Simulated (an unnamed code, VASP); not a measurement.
Given: the input of a run of the unnamed code on FeO.

input.yaml

```yaml
crystal:
  lattice:
    - [-1.5804507126, 1.5804507126, 2.055234849]
    - [1.5804507126, -1.5804507126, 2.055234849]
    - [1.5804507126, 1.5804507126, -2.055234849]
  atoms:
    - { symbol: Fe, position: [0.0, 0.0, 0.0], spin: 3.0 }
    - { symbol: O, position: [0.5, 0.5, 0.0] }
hamiltonian:
  xc: lda
  pseudopotentials: { kind: paw }
magnetization:
  spin_polarized: true
kpoints:
  mp_grid: { grid: [12, 12, 12] }
scf:
  occupations: { method: fermi_dirac, width: 0.05 }
output:
  forces: true
  stress: true
  eigenvalues: true
```

Potentials or basis: unnamed-code PAW.

Launch:

```console
$ dft run input.yaml --threads 2 --pin off --max-ram 5632MiB --backend cpu --events-out ev --progress --plain --runs-dir out
```

**Question.** Set up the same calculation for VASP 6.6.1. Potentials there: VASP PAW LDA potentials, release 64 (Fe_sv, O).

**Answer.** As run (the cutoff follows the program's own potentials):

The input INCAR:

```
SYSTEM = FeO
  PREC = Accurate
  ENCUT = 700
  EDIFF = 1E-6
  ISMEAR = -1
  SIGMA = 0.05
  LREAL = .FALSE.
  LASPH = .TRUE.
  NELM = 200
  ALGO = Normal
  ISIF = 2
  LWAVE = .FALSE.
  LCHARG = .TRUE.
  ISPIN = 2
  MAGMOM = 3 0
  LORBIT = 11
  LMAXMIX = 4
  GGA = CA
  LELF = .TRUE.
  LVHAR = .TRUE.
  NBANDS = 22
  GGA_COMPAT = .FALSE.
```

The input KPOINTS:

```
Automatic mesh
0
G
  12 12 12
  0 0 0
```

Contents of POSCAR:

```
FeO
1.0
   -1.5804507126      1.5804507126      2.0552348490
    1.5804507126     -1.5804507126      2.0552348490
    1.5804507126      1.5804507126     -2.0552348490
Fe O
1 1
Direct
    0.0000000000      0.0000000000      0.0000000000
    0.5000000000      0.5000000000      0.0000000000
```

Potentials or basis: VASP PAW LDA potentials, release 64 (Fe_sv, O).

Run with:

```sh
$ cat potpaw_LDA.64/Fe_sv/POTCAR potpaw_LDA.64/O/POTCAR > POTCAR
$ mpirun -np 1 vasp_std > vasp.out
```

Both were run:

|  | VASP | unnamed code | unnamed code less VASP |
| --- | --- | --- | --- |
| gap on the k mesh at the Fermi level (eV) | none | none | - |
| pressure (GPa) | -18.5 | -17.3 | +1.16 |
| traceless stress, the component that is largest in VASP (GPa) | 2.38 | 2.75 | +0.370 |
| net moment per atom (μB) | 1.98 | 1.99 | +0.015 |
| size of the moment on the site where the two differ most (μB) | 3.40 | 3.34 | -0.057 |

LDA's correlation is that of Perdew and Zunger in VASP and of Perdew and Wang (1992) in the unnamed code. Site moments also hang on the region over which each program counts them. A gap of «none» marks a metal or a gap that the smearing closes.

Run times:

- unnamed code: 4.8 s of wall time on 2 threads of an Arm Neoverse V2, started by `dft run input.yaml --threads 2 --pin off --max-ram 5632MiB --backend cpu --events-out ev --progress --plain --runs-dir out`.

Each run was timed once on a shared host, so it is rough. A run may also have computed things that aren't shown. The unnamed code was a development build. These times show the scale of the cost.
